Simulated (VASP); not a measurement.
Al3BP4: single point with PBE

Crystal: Al3BP4.

```
Al B P
1.0
    -3.04698    3.04698    3.04698
     3.04698   -3.04698    3.04698
     3.04698    3.04698   -3.04698
Al B P
3 1 4
Direct
  0.00000 0.50000 0.50000
  0.50000 0.00000 0.50000
  0.50000 0.50000 0.00000
  0.00000 0.00000 0.00000
  0.50000 0.50000 0.50000
  0.00000 0.00000 0.50000
  0.00000 0.50000 0.00000
  0.50000 0.00000 0.00000
```

The cell was generated, and may not be a known phase.

```json
{"Program": "VASP 6.6.1", "Task": "single point", "Functional": "PBE", "Potentials or basis": "VASP PAW PBE potentials, release 64 (Al, B, P)", "Cutoff": "500 eV", "k mesh": "4 × 4 × 4", "Occupations": "gaussian, width 0.2 eV", "Spin": "no spin polarisation", "Dipole correction": "no", "Further INCAR settings": "ALGO = Normal; EDIFF = 1e-06; NBANDS = 26"}
```

The pressure is -0.3 GPa and the band gap on the k mesh is zero (bands 16 and 17 overlap by 1.37 eV).

Levels at points of the mesh, in eV from the Fermi level:
```
           k point  band 12  band 13  band 14  band 15  band 16  band 17  band 18  band 19  band 20  band 21
(0.00, 0.00, 0.00)    -3.53    -3.53    -0.63    -0.63    -0.63     1.26     2.80     2.80     3.29     3.45
(0.50, 0.00, 0.00)    -2.38    -2.14    -1.69    -0.22     0.18     0.67     0.80     1.04     1.16     2.80
(0.50, 0.50, 0.50)    -1.12    -1.12     0.01     1.20     1.20     1.20     1.71     1.71     1.71     3.34
```

It took 36 s on 1 thread of Intel Xeon 8481C, on a shared host, peak memory 0.23 GiB.

Caveat: the k points lie up to 0.36 Å⁻¹ apart, too coarse for converged energies and pressures of a metal.
